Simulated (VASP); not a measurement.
# As (R-3m) in VASP: a series of runs, part 2 of 2

VASP 6.6.1.

### 3 Single point, PBE+D3(BJ) (20.26 Å³/atom)

This run uses another cell than the first one, of 20.26 Å³/atom.

The input, INCAR:

```
SYSTEM = As
ALGO     = Normal         ! electronic algorithm
EDIFF    = 1E-6           ! SCF threshold, eV
ENCUT    = 510            ! plane-wave cutoff, eV
GGA      = PE             ! functional
GGA_COMPAT= .False.      
ISIF     = 2              ! what is computed and relaxed
ISMEAR   = 0              ! smearing method
IVDW     = 12             ! dispersion correction
LASPH    = .True.         ! aspherical terms in the spheres
LCHARG   = .True.         ! write CHGCAR
LELF     = .True.         ! ELF
LREAL    = .False.        ! projectors in reciprocal space
LVHAR    = .True.       
LWAVE    = .False.        ! write WAVECAR
NBANDS   = 22             ! bands
NELM     = 120            ! most SCF steps
PREC     = Accurate       ! precision mode
SIGMA    = 0.1            ! smearing width, eV
```

The input, KPOINTS:

```
k-points
0
Gamma
  15 15 15
  0 0 0
```

The input, POSCAR:

```
As
1.0
    1.8830331470      1.0871696943      3.2995082183
   -1.8830331470      1.0871696943      3.2995082183
    0.0000000000     -2.1743393886      3.2995082183
As
2
Direct
    0.7682868521      0.7682868521      0.7682868521
    0.2317131479      0.2317131479      0.2317131479
```

Potentials or basis: VASP PAW PBE potentials, release 64 (As_d).

Started as:

```
> cat potpaw_PBE.64/As_d/POTCAR > POTCAR
> mpirun -np 1 vasp_std > vasp.out
```

OUTCAR:

```text
SYSTEM = As
   EDIFF = 1E-6
   ENCUT = 510
   GGA = PE
   ISIF = 2
   ISMEAR = 0
   IVDW = 12
   LASPH = .True.
   LREAL = .False.
   NELM = 120
   PREC = Accurate
 IVDW          = 12

 ion  position               nearest neighbor table
   1  0.768  0.768  0.768-   2 2.53   2 2.53   2 2.53
   2  0.232  0.232  0.232-   1 2.53   1 2.53   1 2.53

  LATTYP: Found a trigonal (rhomboedric) cell.
 ALAT       =     3.9515194874
 COS(alpha) =     0.5458308097

  Lattice vectors:

 A1 = (   1.8830331470,   1.0871696943,   3.2995082183)
 A2 = (  -1.8830331470,   1.0871696943,   3.2995082183)
 A3 = (   0.0000000000,  -2.1743393886,   3.2995082183)

Analysis of symmetry for initial positions (statically):
=====================================================================
 Subroutine PRICEL returns:
 Original cell was already a primitive cell.

 Routine SETGRP: Setting up the symmetry group for a
 trigonal (rhombohedral) supercell.

 Subroutine GETGRP returns: Found 12 space group operations
 (whereof 12 operations were pure point group operations)
 out of a pool of 12 trial point group operations.

The static configuration has the point symmetry D_3d.

Analysis of symmetry for dynamics (positions and initial velocities):
=====================================================================
 Subroutine PRICEL returns:
 Original cell was already a primitive cell.

 Routine SETGRP: Setting up the symmetry group for a
 trigonal (rhombohedral) supercell.

 Subroutine GETGRP returns: Found 12 space group operations
 (whereof 12 operations were pure point group operations)
 out of a pool of 12 trial point group operations.

The dynamic configuration has the point symmetry D_3d.

 Subroutine INISYM returns: Found 12 space group operations
 (whereof 12 operations are pure point group operations),
 and found     1 'primitive' translations

----------------------------------------------------------------------------------------
[... 110 lines left out ...]
   IALGO  =     38    algorithm
   IMIX   =      4    mixing-type and parameters
     AMIX     =   0.40;   BMIX     =  1.00
     AMIX_MAG =   1.60;   BMIX_MAG =  1.00
  volume/ion in A,a.u.               =      20.26       136.75
  Fermi-wavevector in a.u.,A,eV,Ry     =   1.480915  2.798523 29.839044  2.193108
  Thomas-Fermi vector in A             =   2.594890
   LORBIT       =      0    0 simple, 1 ext, 2 COOP (PROOUT), +10 PAW based schemes
   GGA     = PE    functional components
   LHFCALC =     F    Hartree Fock is set to
   AEXX    =    0.0000 exact exchange contribution
   IVDW    =    12    specifies the selected vdW correction
   LEPSILON=     F    determine dielectric tensor
   LRPA    =     F    only Hartree local field effects (RPA)
 non-spin polarized calculation
 Gauss-broadening in eV      SIGMA  =   0.10
  energy-cutoff  :      510.00
  volume of cell :       40.53
 maximum number of plane-waves:      1076
 NGX is ok and might be reduce to    30

 number of electron      30.0000008 magnetization

 Free energy of the ion-electron system (eV)
  ---------------------------------------------------
  ext. energy  EPLUGINS =         0.00000000
  ---------------------------------------------------
  free energy    TOTEN  =        -9.28958550 eV

  energy without entropy =       -9.28900570  energy(sigma->0) =       -9.28929560

 E-fermi :   4.3368     XC(G=0): -11.0042

 val. band max:        4.2918234267   @ k =   0.4000   0.2667   0.2667
 cond. band min:       4.3547085700   @ k =   0.3333   0.1333   0.1333
 fundamental gap:      0.0628851433
 Fermi energy:         4.3368403186

 k-point     1 :       0.0000    0.0000    0.0000
  band No.  band energies     occupation
      1     -32.0299      2.00000
      2     -32.0299      2.00000
      3     -31.9820      2.00000
      4     -31.9820      2.00000
      5     -31.9560      2.00000
      6     -31.9129      2.00000
[... 589 lines left out ...]
     21      12.1147      0.00000
     22      13.8773      0.00000

 [... further k-points ...]

------------------------ aborting loop because EDIFF is reached ----------------------------------------

 Edisp (eV)   -0.89360

 E8    (eV) :    -0.3784

  FORCE on cell =-STRESS in cart. coord.  units (eV):
  Direction    XX          YY          ZZ          XY          YZ          ZX
  --------------------------------------------------------------------------------------
  -------------------------------------------------------------------------------------
  Total       0.43556     0.43556     0.46529    -0.00000    -0.00000     0.00000
  in kB      17.21861    17.21861    18.39417    -0.00000    -0.00000     0.00000
  external pressure =       17.61 kB  Pullay stress =        0.00 kB

 VOLUME and BASIS-vectors are now :
 -----------------------------------------------------------------------------
  energy-cutoff  :      510.00
  volume of cell :       40.53
      direct lattice vectors                 reciprocal lattice vectors
     1.883033147  1.087169694  3.299508218     0.265529049  0.153303268  0.101025156
    -1.883033147  1.087169694  3.299508218    -0.265529049  0.153303268  0.101025156
     0.000000000 -2.174339389  3.299508218     0.000000000 -0.306606535  0.101025156

 POSITION                                       TOTAL-FORCE (eV/Angst)
 -----------------------------------------------------------------------------------
      0.00000      0.00000      7.60491         0.000000      0.000000     -0.018165
      0.00000      0.00000      2.29362         0.000000     -0.000000      0.018165
 -----------------------------------------------------------------------------------
    total drift:                                0.000000      0.000000     -0.000000

  FREE ENERGIE OF THE ION-ELECTRON SYSTEM (eV)
  ---------------------------------------------------
  free  energy   TOTEN  =       -10.1831903071 eV

  energy  without entropy=      -10.1826105135  energy(sigma->0) =      -10.18290041
```

stdout:

```text
POSCAR found type information on POSCAR As
 POSCAR found :  1 types and       2 ions
 scaLAPACK will be used
 LDA part: xc-table for (Slater+PW92), standard interpolation
 POSCAR, INCAR and KPOINTS ok, starting setup
 FFT: planning ... GRIDC
 FFT: planning ... GRID_SOFT
 FFT: planning ... GRID
 WAVECAR not read
 entering main loop
```

Wall time 4.4 min (1 thread of Intel Xeon Platinum 8259CL at 2.50GHz (Skylake/Cascade Lake), shared host); peak memory 0.35 GiB.

What came out:

- Free energy: -10.1832 eV
- Pressure: 1.8 GPa
- Largest force: 0.018 eV/Å
- Band gap on the k mesh: zero (bands 15 and 16 overlap by 0.18 eV)
- Dispersion energy per atom: -0.447 eV

Forces on the atoms (eV/Å):
```
As   0.000  0.000 -0.018
As   0.000  0.000  0.018
```

### 4 Single point, PBE+D3(BJ)

This run uses another cell than the first one, of 21.53 Å³/atom.

The input, INCAR:

```
SYSTEM = As
ALGO = Normal ; EDIFF = 1E-6
ENCUT = 510 ; GGA = PE
GGA_COMPAT = .FALSE. ; ISIF = 2
ISMEAR = 0 ; IVDW = 12
LASPH = .TRUE. ; LCHARG = .FALSE.
LREAL = .FALSE. ; LWAVE = .FALSE.
NBANDS = 22 ; NELM = 120
PREC = Accurate ; SIGMA = 0.1
```

The input, KPOINTS:

```
k-points
0
G
  15 15 15
  0 0 0
```

The input, POSCAR:

```
As
1.0
    1.8807968987      1.0858785957      3.5140619945
   -1.8807968987      1.0858785957      3.5140619945
    0.0000000000     -2.1717571915      3.5140619945
As
2
Direct
    0.7716592349      0.7716592349      0.7716592349
    0.2283407651      0.2283407651      0.2283407651
```

Potentials or basis: VASP PAW PBE potentials, release 64 (As_d).

Started as:

```
> cat potpaw_PBE.64/As_d/POTCAR > POTCAR
> mpirun -np 1 vasp_std > vasp.out
```

OUTCAR:

```text
SYSTEM = As
   EDIFF = 1E-6
   ENCUT = 510
   GGA = PE
   ISIF = 2
   ISMEAR = 0
   IVDW = 12
   LASPH = .TRUE.
   LREAL = .FALSE.
   NELM = 120
   PREC = Accurate
 IVDW          = 12

 ion  position               nearest neighbor table
   1  0.772  0.772  0.772-   2 2.53   2 2.53   2 2.53
   2  0.228  0.228  0.228-   1 2.53   1 2.53   1 2.53

  LATTYP: Found a trigonal (rhomboedric) cell.
 ALAT       =     4.1310000000
 COS(alpha) =     0.5854247172

  Lattice vectors:

 A1 = (   1.8807968987,   1.0858785957,   3.5140619945)
[... 787 lines left out ...]

 Edisp (eV)   -0.83939

 E8    (eV) :    -0.3556

  FORCE on cell =-STRESS in cart. coord.  units (eV):
  Direction    XX          YY          ZZ          XY          YZ          ZX
  --------------------------------------------------------------------------------------
  -------------------------------------------------------------------------------------
  Total      -0.01427    -0.01427    -0.43441     0.00000     0.00000     0.00000
  in kB      -0.53113    -0.53113   -16.16322     0.00000     0.00000     0.00000
  external pressure =       -5.74 kB  Pullay stress =        0.00 kB

 VOLUME and BASIS-vectors are now :
 -----------------------------------------------------------------------------
  energy-cutoff  :      510.00
  volume of cell :       43.06
      direct lattice vectors                 reciprocal lattice vectors
     1.880796899  1.085878596  3.514061995     0.265844760  0.153485544  0.094856987
    -1.880796899  1.085878596  3.514061995    -0.265844760  0.153485544  0.094856987
     0.000000000 -2.171757191  3.514061995     0.000000000 -0.306971087  0.094856987

 POSITION                                       TOTAL-FORCE (eV/Angst)
 -----------------------------------------------------------------------------------
      0.00000     -0.00000      8.13498         0.000000      0.000000     -0.008212
      0.00000     -0.00000      2.40721         0.000000     -0.000000      0.008212
 -----------------------------------------------------------------------------------
    total drift:                                0.000000      0.000000     -0.000000

  FREE ENERGIE OF THE ION-ELECTRON SYSTEM (eV)
  ---------------------------------------------------
  free  energy   TOTEN  =       -10.1809914705 eV

  energy  without entropy=      -10.1801942363  energy(sigma->0) =      -10.18059285
```

OSZICAR:

```text
N       E                     dE             d eps       ncg     rms          rms(c)
DAV:   1     0.199168002086E+03    0.19917E+03   -0.13131E+04 19930   0.660E+03
DAV:   2     0.194945650946E+02   -0.17967E+03   -0.17071E+03 15418   0.885E+02
DAV:   3    -0.798217041952E+01   -0.27477E+02   -0.26956E+02 16536   0.148E+02
DAV:   4    -0.933413801777E+01   -0.13520E+01   -0.13497E+01 17834   0.381E+01
DAV:   5    -0.935990251255E+01   -0.25764E-01   -0.25764E-01 16878   0.645E+00    0.386E+00
DAV:   6    -0.934765262994E+01    0.12250E-01   -0.89279E-03 20022   0.116E+00    0.229E+00
DAV:   7    -0.934129586869E+01    0.63568E-02   -0.10969E-02 21570   0.110E+00    0.109E-01
DAV:   8    -0.934155084243E+01   -0.25497E-03   -0.85734E-04 17632   0.352E-01    0.302E-02
DAV:   9    -0.934159416533E+01   -0.43323E-04   -0.46919E-05 17676   0.567E-02    0.626E-03
DAV:  10    -0.934159663416E+01   -0.24688E-05   -0.40738E-06 16906   0.260E-02    0.264E-03
DAV:  11    -0.934159704444E+01   -0.41028E-06   -0.72096E-07 12484   0.616E-03
   1 F= -.10180991E+02 E0= -.10180593E+02  d E =-.797234E-03
```

It took 2 min on 1 thread of Intel Xeon 6975P-C (Granite Rapids), shared host; peak memory 0.36 GiB.

Results:

| Quantity | Value |
| --- | --- |
| Free energy | -10.1810 eV |
| Pressure | -0.6 GPa |
| Largest force | 0.008 eV/Å |
| Band gap on the k mesh | zero (bands 15 and 16 overlap by 0.39 eV) |
| Dispersion energy per atom | -0.420 eV |

Forces in eV/Å, atoms in the order of the input:
```
As   0.000  0.000 -0.008
As   0.000  0.000  0.008
```

### 5 Summary

```csv
cell,gap on the mesh (eV),pressure (GPa),largest force (eV/Å)
"a = 3.833 Å, angles 58.0°, 2 atoms, atomic positions A",none,6.4,0.01
"a = 3.952 Å, angles 56.9°, 2 atoms, atomic positions B",none,1.8,0.02
"a = 4.131 Å, angles 54.2°, 2 atoms, atomic positions C",none,-0.6,0.01
```

Alike in all rows: task single point; level PBE+D3(BJ); potentials or basis VASP PAW PBE potentials, release 64 (As_d); no spin polarisation; k mesh 15 × 15 × 15; cutoff (eV) 510; smearing gaussian 0.1 eV.

Caveats: the cell stands under pressure (at least some runs).

Absolute energies hang on the potentials; compare differences alone.

The gap in the log of VASP goes by the Fermi energy; the results here count the filled bands.